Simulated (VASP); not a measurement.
# Ta2N in VASP: notebook

The runs below take Ta2N through single point, with PBE+D3(BJ).

Everything below comes from runs of VASP 6.6.1. Logs are shortened: lines on timing, memory, paths and dates and some standing lists are left out, and cuts for length are marked.

## (1) The cell of the first run

The cell holds a slab with vacuum, 6 atoms: a = 3.071 Å, b = 3.071 Å, c = 22.214 Å, α = 90.00°, β = 90.00°, γ = 120.00°.

## (2) Single point, PBE+D3(BJ) (layers slid over each other)

INCAR

```
PREC = Accurate
ENCUT = 520
EDIFF = 1E-6
ISMEAR = 0
SIGMA = 0.1
LREAL = F
LASPH = T
NELM = 120
ALGO = Normal
ISIF = 2
LWAVE = F
LCHARG = T
LDIPOL = T
IDIPOL = 3
DIPOL = 0.5 0.5 0.395
GGA = PE
IVDW = 12
LELF = T
LVHAR = T
LVACPOTAV = T
NBANDS = 36
GGA_COMPAT = F
NELMDL = -8
```

KPOINTS

```
Automatic mesh
0
Gamma
  12 12 1
```

POSCAR

```
Ta2N
1.0
    3.0708588097      0.0000000000      0.0000000000
   -1.5354294049      2.6594417407      0.0000000000
    0.0000000000      0.0000000000     22.2140388663
Ta N
4 2
Direct
    0.3333333333      0.6666666667      0.3086795460
    0.6666666667      0.3333333333      0.2025745983
    0.0000000000      1.5000000000      0.5880983168
    0.3333333333      1.1666666667      0.4819933690
    0.0000000000      0.0000000000      0.2556270722
   -0.3333333333      0.8333333333      0.5350458429
```

Potentials or basis: VASP PAW PBE potentials, release 64 (Ta_pv, N).

Launch:

```console
> cat potpaw_PBE.64/Ta_pv/POTCAR potpaw_PBE.64/N/POTCAR > POTCAR
> mpirun -np 1 vasp_std > vasp.out
```

OUTCAR:

```text
PREC = Accurate
   ENCUT = 520
   EDIFF = 1E-6
   ISMEAR = 0
   LREAL = F
   LASPH = T
   NELM = 120
   ISIF = 2
   GGA = PE
   IVDW = 12
   NELMDL = -8
 IVDW          = 12

 ion  position               nearest neighbor table
   1  0.333  0.667  0.309-   5 2.13   5 2.13   5 2.13   2 2.95   2 2.95   2 2.95
   2  0.667  0.333  0.203-   5 2.13   5 2.13   5 2.13   1 2.95   1 2.95   1 2.95
   3  0.000  0.500  0.588-   6 2.13   6 2.13   6 2.13   4 2.95   4 2.95   4 2.95
   4  0.333  0.167  0.482-   6 2.13   6 2.13   6 2.13   3 2.95   3 2.95   3 2.95
   5  0.000  0.000  0.256-   1 2.13   1 2.13   1 2.13   2 2.13   2 2.13   2 2.13
   6  0.667  0.833  0.535-   4 2.13   3 2.13   4 2.13   3 2.13   3 2.13   4 2.13

  LATTYP: Found a hexagonal cell.
 ALAT       =     3.0708588097
 C/A-ratio  =     7.2338196716

  Lattice vectors:

 A1 = (   3.0708588097,   0.0000000000,   0.0000000000)
 A2 = (  -1.5354294049,   2.6594417407,   0.0000000000)
 A3 = (   0.0000000000,   0.0000000000,  22.2140388663)

Analysis of symmetry for initial positions (statically):
=====================================================================
 Subroutine PRICEL returns:
 Original cell was already a primitive cell.

 Routine SETGRP: Setting up the symmetry group for a
 hexagonal supercell.

 Subroutine GETGRP returns: Found  4 space group operations
 (whereof  2 operations were pure point group operations)
 out of a pool of 24 trial point group operations.

The static configuration has the point symmetry C_1h.
 The point group associated with its full space group is C_2h.

Analysis of symmetry for dynamics (positions and initial velocities):
=====================================================================
 Subroutine PRICEL returns:
 Original cell was already a primitive cell.

 Routine SETGRP: Setting up the symmetry group for a
 hexagonal supercell.

 Subroutine GETGRP returns: Found  4 space group operations
 (whereof  2 operations were pure point group operations)
 out of a pool of 24 trial point group operations.

The dynamic configuration has the point symmetry C_1h.
 The point group associated with its full space group is C_2h.

 Subroutine INISYM returns: Found  4 space group operations
 (whereof  2 operations are pure point group operations),
 and found     1 'primitive' translations

----------------------------------------------------------------------------------------

                                     Primitive cell

  volume of cell :     181.4169

  direct lattice vectors                    reciprocal lattice vectors
     3.070858810  0.000000000  0.000000000     0.325641803  0.188009383  0.000000000
    -1.535429405  2.659441741  0.000000000     0.000000000  0.376018765  0.000000000
     0.000000000  0.000000000 22.214038866     0.000000000  0.000000000  0.045016577

  length of vectors
     3.070858810  3.070858810 22.214038866     0.376018765  0.376018765  0.045016577

  position of ions in fractional coordinates (direct lattice)
     0.333333333  0.666666667  0.308679546
     0.666666667  0.333333333  0.202574598
     1.000000000  0.500000000  0.588098317
     0.333333333  0.166666667  0.481993369
     0.000000000  0.000000000  0.255627072
     0.666666667  0.833333333  0.535045843

  ion indices of the primitive-cell ions
   primitive index   ion index
                 1           1
                 2           2
                 3           3
                 4           4
                 5           5
                 6           6

----------------------------------------------------------------------------------------

 KPOINTS: Automatic mesh

Automatic generation of k-mesh.
 Grid dimensions read from file:
 generate k-points for:   12   12    1

 Generating k-lattice:

  Cartesian coordinates                     Fractional coordinates (reciprocal lattice)
     0.027136817  0.015667449  0.000000000     0.083333333 -0.000000000  0.000000000
     0.000000000  0.031334897  0.000000000     0.000000000  0.083333333  0.000000000
     0.000000000  0.000000000  0.045016577     0.000000000  0.000000000  1.000000000

  Length of vectors
     0.031334897  0.031334897  0.045016577

  Shift w.r.t. Gamma in fractional coordinates (k-lattice)
     0.000000000  0.000000000  0.000000000

 Subroutine IBZKPT returns following result:
 ===========================================

 Found     43 irreducible k-points:

 Following reciprocal coordinates:
            Coordinates               Weight
  0.000000  0.000000  0.000000      1.000000
  0.083333  0.000000  0.000000      2.000000
  0.000000  0.083333  0.000000      4.000000
  0.166667 -0.000000  0.000000      2.000000
  0.000000  0.166667  0.000000      4.000000
  0.250000 -0.000000  0.000000      2.000000
[... 16 lines left out ...]
 -0.083333  0.416667  0.000000      4.000000
 -0.416667  0.333333  0.000000      4.000000
 [... further k-points ...]
   k-points           NKPTS =     43   k-points in BZ     NKDIM =     43   number of bands    NBANDS=     36
   number of dos      NEDOS =    301   number of ions     NIONS =      6
   total plane-waves  NPLWV =  96768
   dimension x,y,z NGX =    24 NGY =   24 NGZ =  168
   dimension x,y,z NGXF=    48 NGYF=   48 NGZF=  336
   ions per type =               4   2
   NGX,Y,Z   is equivalent  to a cutoff of  12.99, 12.99, 12.57 a.u.
   NGXF,Y,Z  is equivalent  to a cutoff of  25.99, 25.99, 25.15 a.u.
 SYSTEM =  unknown system
   PREC   = accura    normal or accurate (medium, high low for compatibility)
   ISTART =      0    job   : 0-new  1-cont  2-samecut
   ICHARG =      2    charge: 1-file 2-atom 10-const
   ISPIN  =      1    spin polarized calculation?
   LNONCOLLINEAR =      F non collinear calculations
   LSORBIT =      F    spin-orbit coupling
   LASPH  =      T    aspherical Exc in radial PAW
   ENCUT  =  520.0 eV  38.22 Ry    6.18 a.u.   5.71  5.71 41.30*2*pi/ulx,y,z
   NELM   =    120;   NELMIN=  2; NELMDL= -8     # of ELM steps
   EDIFF  = 0.1E-05   stopping-criterion for ELM
   LREAL  =      F    real-space projection
   EDIFFG = 0.1E-04   stopping-criterion for IOM
   NSW    =      0    number of steps for IOM
   IBRION =     -1    ionic relax: 0-MD 1-quasi-New 2-CG
   NFREE  =      0    steps in history (QN), initial steepest desc. (CG)
   ISIF   =      2    stress and relaxation
   ISYM   =      2    0-nonsym 1-usesym 2-fastsym
   POTIM  = 0.5000    time-step for ionic-motion
   TEBEG  =    0.0;   TEEND  =   0.0 temperature during run
   PSTRESS=    0.0 pullay stress
   NELECT =      54.0000    total number of electrons
   NUPDOWN=      -1.0000    fix difference up-down
   EMIN   =  10.00;   EMAX   =-10.00  energy-range for DOS
   EFERMI =   0.00;   METHOD = LEGACY
   ISMEAR =     0;   SIGMA  =   0.10  broadening in eV -4-tet -1-fermi 0-gaus
   EFERMI_NEDOS =   21; number of points for ismear=-14 and -15
   IALGO  =     38    algorithm
   IMIX   =      4    mixing-type and parameters
     AMIX     =   0.40;   BMIX     =  1.00
     AMIX_MAG =   1.60;   BMIX_MAG =  1.00
  volume/ion in A,a.u.               =      30.24       204.04
  Fermi-wavevector in a.u.,A,eV,Ry     =   1.093067  2.065597 16.256180  1.194796
  Thomas-Fermi vector in A             =   2.229345
   LORBIT       =      0    0 simple, 1 ext, 2 COOP (PROOUT), +10 PAW based schemes
   GGA     = PE    functional components
   LHFCALC =     F    Hartree Fock is set to
   AEXX    =    0.0000 exact exchange contribution
   IVDW    =    12    specifies the selected vdW correction
   LEPSILON=     F    determine dielectric tensor
   LRPA    =     F    only Hartree local field effects (RPA)
 non-spin polarized calculation
 Gauss-broadening in eV      SIGMA  =   0.10
  energy-cutoff  :      520.00
  volume of cell :      181.42
 maximum number of plane-waves:      4916
   NGX = 11   NGY = 11   NGZ = 83

 dipolmoment           0.000000      0.000000      0.000153 electrons x Angstroem

 number of electron      54.0000001 magnetization

 dipolmoment           0.000000      0.000000     -0.000006 electrons x Angstroem

 Free energy of the ion-electron system (eV)
  ---------------------------------------------------
  ext. energy  EPLUGINS =         0.00000000
  ---------------------------------------------------
  free energy    TOTEN  =       -63.28141638 eV

  energy without entropy =      -63.25878193  energy(sigma->0) =      -63.27009915

 E-fermi :   0.7670     XC(G=0):  -6.9247

 val. band max:        0.7632287542   @ k =   0.4167  -0.0000   0.0000
 cond. band min:       0.7746589418   @ k =   0.3333   0.2500   0.0000
 fundamental gap:      0.0114301876
 Fermi energy:         0.7669549855

 k-point     1 :       0.0000    0.0000    0.0000
  band No.  band energies     occupation
      1     -34.9844      2.00000
      2     -34.9796      2.00000
      3     -34.2867      2.00000
      4     -34.2811      2.00000
      5     -34.1082      2.00000
      6     -34.1080      2.00000
[... 28 lines left out ...]
     35       2.1969      0.00000
     36       2.2125      0.00000

 k-point     2 :       0.0833    0.0000    0.0000
  band No.  band energies     occupation
      1     -34.9718      2.00000
      2     -34.9671      2.00000
      3     -34.2989      2.00000
      4     -34.2935      2.00000
      5     -34.1468      2.00000
      6     -34.1465      2.00000
[... 28 lines left out ...]
     35       2.6542      0.00000
     36       2.8160      0.00000

 k-point     3 :       0.0000    0.0833    0.0000
  band No.  band energies     occupation
      1     -34.9717      2.00000
      2     -34.9671      2.00000
      3     -34.2990      2.00000
      4     -34.2935      2.00000
      5     -34.1398      2.00000
      6     -34.1395      2.00000
[... 28 lines left out ...]
     35       2.6727      0.00000
     36       2.8073      0.00000
[... 742 lines left out ...]
 k-point    23 :      -0.0833    0.4167    0.0000
  band No.  band energies     occupation
      1     -34.8703      2.00000
      2     -34.8690      2.00000
      3     -34.7165      2.00000
      4     -34.7140      2.00000
      5     -34.4310      2.00000
      6     -34.4292      2.00000
[... 28 lines left out ...]
     35       4.2008      0.00000
     36       4.2179      0.00000

 k-point    24 :      -0.4167    0.3333    0.0000
  band No.  band energies     occupation
      1     -34.8710      2.00000
      2     -34.8702      2.00000
      3     -34.7165      2.00000
      4     -34.7139      2.00000
      5     -34.4359      2.00000
      6     -34.4343      2.00000
[... 28 lines left out ...]
     35       4.1390      0.00000
     36       4.2819      0.00000

 [... further k-points ...]

------------------------ aborting loop because EDIFF is reached ----------------------------------------

 Edisp (eV)   -2.08250

 E8    (eV) :    -1.0363

  FORCE on cell =-STRESS in cart. coord.  units (eV):
  Direction    XX          YY          ZZ          XY          YZ          ZX
  --------------------------------------------------------------------------------------
  -------------------------------------------------------------------------------------
  Total      -0.08077     0.29462    -4.16820    -0.32509     0.21237     0.36784
  in kB      -0.71329     2.60189   -36.81127    -2.87102     1.87555     3.24854
  external pressure =      -11.64 kB  Pullay stress =        0.00 kB

 VOLUME and BASIS-vectors are now :
 -----------------------------------------------------------------------------
  energy-cutoff  :      520.00
  volume of cell :      181.42
      direct lattice vectors                 reciprocal lattice vectors
     3.070858810  0.000000000  0.000000000     0.325641803  0.188009383  0.000000000
    -1.535429405  2.659441741  0.000000000     0.000000000  0.376018765  0.000000000
     0.000000000  0.000000000 22.214038866     0.000000000  0.000000000  0.045016577

 POSITION                                       TOTAL-FORCE (eV/Angst)
 -----------------------------------------------------------------------------------
     -0.00000      1.77296      6.85702        -0.019232     -0.011104      1.400993
      1.53543      0.88648      4.50000         0.008569      0.004948     -0.199750
     -0.76771      1.32972     13.06404        -0.008569     -0.004948      0.199750
      0.76771      0.44324     10.70702         0.019232      0.011104     -1.400993
      0.00000      0.00000      5.67851        -0.059374     -0.034280      0.064239
      0.76771      2.21620     11.88553         0.059374      0.034280     -0.064239
 -----------------------------------------------------------------------------------
    total drift:                               -0.000000      0.000000     -0.000164

  FREE ENERGIE OF THE ION-ELECTRON SYSTEM (eV)
  ---------------------------------------------------
  free  energy   TOTEN  =       -65.3639209964 eV

  energy  without entropy=      -65.3412865466  energy(sigma->0) =      -65.35260377

 vacuum level on the upper side and lower side of the slab         5.598         5.599
```

It took 13 min on 1 thread of Intel Xeon 8259CL, shared host; peak memory 0.45 GiB.

What came out:

```
Free energy                : -65.3639 eV
Largest force              : 1.401 eV/Å
Band gap on the k mesh     : zero (bands 27 and 28 overlap by 1.71 eV)
Dispersion energy per atom : -0.347 eV
```

Forces in eV/Å, atoms in the order of the input:
```
Ta  -0.019 -0.011  1.401
Ta   0.009  0.005 -0.200
Ta  -0.009 -0.005  0.200
Ta   0.019  0.011 -1.401
N   -0.059 -0.034  0.064
N    0.059  0.034 -0.064
```

Levels at points of the mesh, in eV from the Fermi level:
```csv
k point,band 23,band 24,band 25,band 26,band 27,band 28,band 29,band 30,band 31,band 32
"(0.00, 0.00, 0.00)",-1.83,-0.94,-0.93,-0.63,-0.63,-0.63,-0.63,0.78,1.32,1.37
"(0.50, 0.00, 0.00)",-0.99,-0.25,-0.23,0.25,0.71,1.12,1.24,1.83,1.95,2.70
"(0.00, 0.50, 0.00)",-0.76,-0.56,-0.23,-0.21,1.09,1.16,1.69,1.82,2.15,2.25
```

Caveat: the cell differs from its parent crystal (layers slid over each other); spin-orbit coupling is left out, which moves the levels of the heavy elements.

[end of part 1 of 3]
